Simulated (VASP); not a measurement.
# W (Im-3m) in VASP: relaxation of cell and atoms with revPBE+D3(BJ)

Aim: the relaxation of cell and atoms of W with revPBE+D3(BJ).

All numbers are computed with VASP 6.6.1; they aren't measurements. Logs are shortened: lines on timing, memory, paths and dates and some standing lists are left out, and cuts for length are marked.

## Step 1: The cell of the first run

Symmetry: Im-3m, No. 229, cubic system. The conventional cell has a = 3.150 Å, b = 3.150 Å, c = 3.150 Å, α = 90.00°, β = 90.00°, γ = 90.00°. Within 3.6 Å of W (site symmetry m-3m) lie 14 W at 2.73 to 3.15 Å.

## Step 2: Relaxation of cell and atoms, revPBE+D3(BJ)

INCAR reads:

```
SYSTEM = W
ALGO = Normal ; EDIFF = 1E-7
EDIFFG = -0.002 ; ENCUT = 500
GGA = RE ; GGA_COMPAT = .FALSE.
IBRION = 2 ; ISIF = 3
ISMEAR = 0 ; IVDW = 12
LASPH = .TRUE. ; LCHARG = .FALSE.
LREAL = .FALSE. ; LWAVE = .FALSE.
NELM = 120 ; NELMIN = 4
NSW = 100 ; PREC = Accurate
SIGMA = 0.1
```

KPOINTS reads:

```
k-points
0
G
  18 18 18
  0 0 0
```

POSCAR reads:

```
W
1.0
   -1.5750000000      1.5750000000      1.5750000000
    1.5750000000     -1.5750000000      1.5750000000
    1.5750000000      1.5750000000     -1.5750000000
W
1
Direct
    0.0000000000      0.0000000000      0.0000000000
```

Potentials or basis: VASP PAW PBE potentials, release 64 (W_sv).

Launch:

```
$ cat potpaw_PBE.64/W_sv/POTCAR > POTCAR
$ mpirun -np 1 vasp_std > vasp.out
```

OUTCAR:

```text
SYSTEM = W
   EDIFF = 1E-7
   EDIFFG = -0.002
   ENCUT = 500
   GGA = RE
   IBRION = 2
   ISIF = 3
   ISMEAR = 0
   IVDW = 12
   LASPH = .TRUE.
   LREAL = .FALSE.
   NELM = 120
   NELMIN = 4
   NSW = 100
   PREC = Accurate
 IVDW          = 12

 ion  position               nearest neighbor table
   1  0.000  0.000  0.000-

  LATTYP: Found a body centered cubic cell.
 ALAT       =     3.1500000000

  Lattice vectors:

 A1 = (  -1.5750000000,   1.5750000000,   1.5750000000)
 A2 = (   1.5750000000,  -1.5750000000,   1.5750000000)
 A3 = (   1.5750000000,   1.5750000000,  -1.5750000000)

Analysis of symmetry for initial positions (statically):
=====================================================================
 Subroutine PRICEL returns:
 Original cell was already a primitive cell.

 Routine SETGRP: Setting up the symmetry group for a
 body centered cubic supercell.

 Subroutine GETGRP returns: Found 48 space group operations
 (whereof 48 operations were pure point group operations)
 out of a pool of 48 trial point group operations.

The static configuration has the point symmetry O_h .

Analysis of symmetry for dynamics (positions and initial velocities):
=====================================================================
 Subroutine PRICEL returns:
 Original cell was already a primitive cell.

 Routine SETGRP: Setting up the symmetry group for a
 body centered cubic supercell.

 Subroutine GETGRP returns: Found 48 space group operations
 (whereof 48 operations were pure point group operations)
 out of a pool of 48 trial point group operations.

The dynamic configuration has the point symmetry O_h .

 Subroutine INISYM returns: Found 48 space group operations
 (whereof 48 operations are pure point group operations),
 and found     1 'primitive' translations

----------------------------------------------------------------------------------------

                                     Primitive cell

  volume of cell :      15.6279

  direct lattice vectors                    reciprocal lattice vectors
    -1.575000000  1.575000000  1.575000000     0.000000000  0.317460317  0.317460317
     1.575000000 -1.575000000  1.575000000     0.317460317  0.000000000  0.317460317
     1.575000000  1.575000000 -1.575000000     0.317460317  0.317460317  0.000000000

  length of vectors
     2.727980022  2.727980022  2.727980022     0.448956686  0.448956686  0.448956686

  position of ions in fractional coordinates (direct lattice)
     0.000000000  0.000000000  0.000000000

  ion indices of the primitive-cell ions
   primitive index   ion index
                 1           1

----------------------------------------------------------------------------------------

 KPOINTS: k-points

Automatic generation of k-mesh.
 Grid dimensions read from file:
 generate k-points for:   18   18   18

 Generating k-lattice:

  Cartesian coordinates                     Fractional coordinates (reciprocal lattice)
     0.000000000  0.017636684  0.017636684     0.055555556  0.000000000  0.000000000
     0.017636684  0.000000000  0.017636684     0.000000000  0.055555556  0.000000000
     0.017636684  0.017636684  0.000000000     0.000000000  0.000000000  0.055555556

  Length of vectors
     0.024942038  0.024942038  0.024942038

  Shift w.r.t. Gamma in fractional coordinates (k-lattice)
     0.000000000  0.000000000  0.000000000

 Subroutine IBZKPT returns following result:
 ===========================================

 Found    195 irreducible k-points:

 Following reciprocal coordinates:
            Coordinates               Weight
  0.000000  0.000000  0.000000      1.000000
  0.055556  0.000000  0.000000     12.000000
  0.111111  0.000000  0.000000     12.000000
  0.166667  0.000000  0.000000     12.000000
  0.222222  0.000000  0.000000     12.000000
  0.277778  0.000000  0.000000     12.000000
[... 16 lines left out ...]
  0.333333  0.111111  0.000000     48.000000
  0.388889  0.111111 -0.000000     48.000000
 [... further k-points ...]
   k-points           NKPTS =    195   k-points in BZ     NKDIM =    195   number of bands    NBANDS=     11
   number of dos      NEDOS =    301   number of ions     NIONS =      1
   total plane-waves  NPLWV =   8000
   dimension x,y,z NGX =    20 NGY =   20 NGZ =   20
   dimension x,y,z NGXF=    40 NGYF=   40 NGZF=   40
   ions per type =               1
   NGX,Y,Z   is equivalent  to a cutoff of  12.19, 12.19, 12.19 a.u.
   NGXF,Y,Z  is equivalent  to a cutoff of  24.38, 24.38, 24.38 a.u.
 SYSTEM =  W
   PREC   = accura    normal or accurate (medium, high low for compatibility)
   ISTART =      0    job   : 0-new  1-cont  2-samecut
   ICHARG =      2    charge: 1-file 2-atom 10-const
   ISPIN  =      1    spin polarized calculation?
   LNONCOLLINEAR =      F non collinear calculations
   LSORBIT =      F    spin-orbit coupling
   LASPH  =      T    aspherical Exc in radial PAW
   ENCUT  =  500.0 eV  36.75 Ry    6.06 a.u.   4.97  4.97  4.97*2*pi/ulx,y,z
   NELM   =    120;   NELMIN=  4; NELMDL= -5     # of ELM steps
   EDIFF  = 0.1E-06   stopping-criterion for ELM
   LREAL  =      F    real-space projection
   EDIFFG = -.2E-02   stopping-criterion for IOM
   NSW    =    100    number of steps for IOM
   IBRION =      2    ionic relax: 0-MD 1-quasi-New 2-CG
   NFREE  =      1    steps in history (QN), initial steepest desc. (CG)
   ISIF   =      3    stress and relaxation
   ISYM   =      2    0-nonsym 1-usesym 2-fastsym
   POTIM  = 0.5000    time-step for ionic-motion
   TEBEG  =    0.0;   TEEND  =   0.0 temperature during run
   PSTRESS=    0.0 pullay stress
   NELECT =      14.0000    total number of electrons
   NUPDOWN=      -1.0000    fix difference up-down
   EMIN   =  10.00;   EMAX   =-10.00  energy-range for DOS
   EFERMI =   0.00;   METHOD = LEGACY
   ISMEAR =     0;   SIGMA  =   0.10  broadening in eV -4-tet -1-fermi 0-gaus
   EFERMI_NEDOS =   21; number of points for ismear=-14 and -15
   IALGO  =     38    algorithm
   IMIX   =      4    mixing-type and parameters
     AMIX     =   0.40;   BMIX     =  1.00
     AMIX_MAG =   1.60;   BMIX_MAG =  1.00
  volume/ion in A,a.u.               =      15.63       105.46
  Fermi-wavevector in a.u.,A,eV,Ry     =   1.578157  2.982285 33.886404  2.490580
  Thomas-Fermi vector in A             =   2.678731
   LORBIT       =      0    0 simple, 1 ext, 2 COOP (PROOUT), +10 PAW based schemes
   GGA     = RE    functional components
   LHFCALC =     F    Hartree Fock is set to
   AEXX    =    0.0000 exact exchange contribution
   IVDW    =    12    specifies the selected vdW correction
   LEPSILON=     F    determine dielectric tensor
   LRPA    =     F    only Hartree local field effects (RPA)
 conjugate gradient relaxation of ions
 non-spin polarized calculation
 Gauss-broadening in eV      SIGMA  =   0.10
  energy-cutoff  :      500.00
  volume of cell :       15.63
 maximum number of plane-waves:       410
   NGX =  9   NGY =  9   NGZ =  9

--------------------------------------- Ionic step        1  -------------------------------------------

 number of electron      14.0000005 magnetization

 Free energy of the ion-electron system (eV)
  ---------------------------------------------------
  ext. energy  EPLUGINS =         0.00000000
  ---------------------------------------------------
  free energy    TOTEN  =       -12.48177299 eV

  energy without entropy =      -12.47836043  energy(sigma->0) =      -12.48006671

------------------------ aborting loop because EDIFF is reached ----------------------------------------

 Edisp (eV)   -1.26851

 E8    (eV) :    -0.9505

  FORCE on cell =-STRESS in cart. coord.  units (eV):
  Direction    XX          YY          ZZ          XY          YZ          ZX
  --------------------------------------------------------------------------------------
  -------------------------------------------------------------------------------------
  Total       0.03879     0.03879     0.03879     0.00000     0.00000     0.00000
  in kB       3.97676     3.97676     3.97676     0.00000     0.00000     0.00000
  external pressure =        3.98 kB  Pullay stress =        0.00 kB
[... 59 lines left out ...]
  energy  without entropy=      -13.7465476656  energy(sigma->0) =      -13.74826775

--------------------------------------- Ionic step        3  -------------------------------------------

 number of electron      14.0000005 magnetization

 Free energy of the ion-electron system (eV)
  ---------------------------------------------------
  ext. energy  EPLUGINS =         0.00000000
  ---------------------------------------------------
  free energy    TOTEN  =       -12.48331878 eV

  energy without entropy =      -12.47990074  energy(sigma->0) =      -12.48160976

 E-fermi :  11.6920     XC(G=0): -13.6774

 val. band max:       11.6880291113   @ k =  -0.2778   0.3333   0.2222
 cond. band min:      11.7063398028   @ k =   0.5000   0.5000   0.2222
 fundamental gap:      0.0183106915
 Fermi energy:        11.6919708012

 k-point     1 :       0.0000    0.0000    0.0000
  band No.  band energies     occupation
      1     -62.4877      2.00000
      2     -26.0280      2.00000
      3     -26.0280      2.00000
      4     -26.0280      2.00000
      5       1.9836      2.00000
      6      10.4499      2.00000
      7      10.4499      2.00000
      8      10.4499      2.00000
      9      14.0033      0.00000
     10      14.0033      0.00000
     11      26.2176      0.00000
[... 309 lines left out ...]
 k-point    24 :       0.3889    0.1111   -0.0000
  band No.  band energies     occupation
      1     -62.3457      2.00000
      2     -27.2869      2.00000
      3     -26.4999      2.00000
      4     -26.0954      2.00000
      5       5.7831      2.00000
      6       8.2226      2.00000
      7      11.1120      2.00000
      8      13.7729      0.00000
      9      15.1335      0.00000
     10      18.2397      0.00000
     11      22.8179      0.00000

 [... further k-points ...]

------------------------ aborting loop because EDIFF is reached ----------------------------------------

 Edisp (eV)   -1.26699

 E8    (eV) :    -0.9494

  FORCE on cell =-STRESS in cart. coord.  units (eV):
  Direction    XX          YY          ZZ          XY          YZ          ZX
  --------------------------------------------------------------------------------------
  -------------------------------------------------------------------------------------
  Total       0.00114     0.00114     0.00114    -0.00000     0.00000     0.00000
  in kB       0.11720     0.11720     0.11720    -0.00000     0.00000     0.00000
  external pressure =        0.12 kB  Pullay stress =        0.00 kB
[... 16 lines left out ...]
  FREE ENERGIE OF THE ION-ELECTRON SYSTEM (eV)
  ---------------------------------------------------
  free  energy   TOTEN  =       -13.7503049620 eV

  energy  without entropy=      -13.7468869206  energy(sigma->0) =      -13.74859594

 reached required accuracy - stopping structural energy minimisation
```

It took 35 s on 1 thread of Intel Xeon (Emerald Rapids), shared host; peak memory 0.16 GiB.

Results:

| Quantity | Value |
| --- | --- |
| Free energy | -13.7503 eV |
| Relaxed volume | 15.65 Å³/atom |
| Relaxed cell | a = 2.729 Å, b = 2.729 Å, c = 2.729 Å, α = 109.47°, β = 109.47°, γ = 109.47° |
| Space group after relaxing (to 0.1 Å) | Im-3m (No. 229) |
| Energy gained by relaxing | 0.0 meV/atom |
| Ionic steps | 3 |
| Pressure after relaxing | 0.0 GPa |
| Band gap on the k mesh | zero (bands 7 and 8 overlap by 6.51 eV) |
| Dispersion energy per atom | -1.267 eV |

Final structure:
```
W
1.0
    -1.57561    1.57561    1.57561
     1.57561   -1.57561    1.57561
     1.57561    1.57561   -1.57561
W
1
Direct
  0.00000 0.00000 0.00000
```

Caveat: the dispersion term is far too large for a dense solid, which distorts pressure and volume; the PAW data sets were made with another functional, which shifts forces and pressure a little; spin-orbit coupling is left out, which moves the levels of the heavy elements.
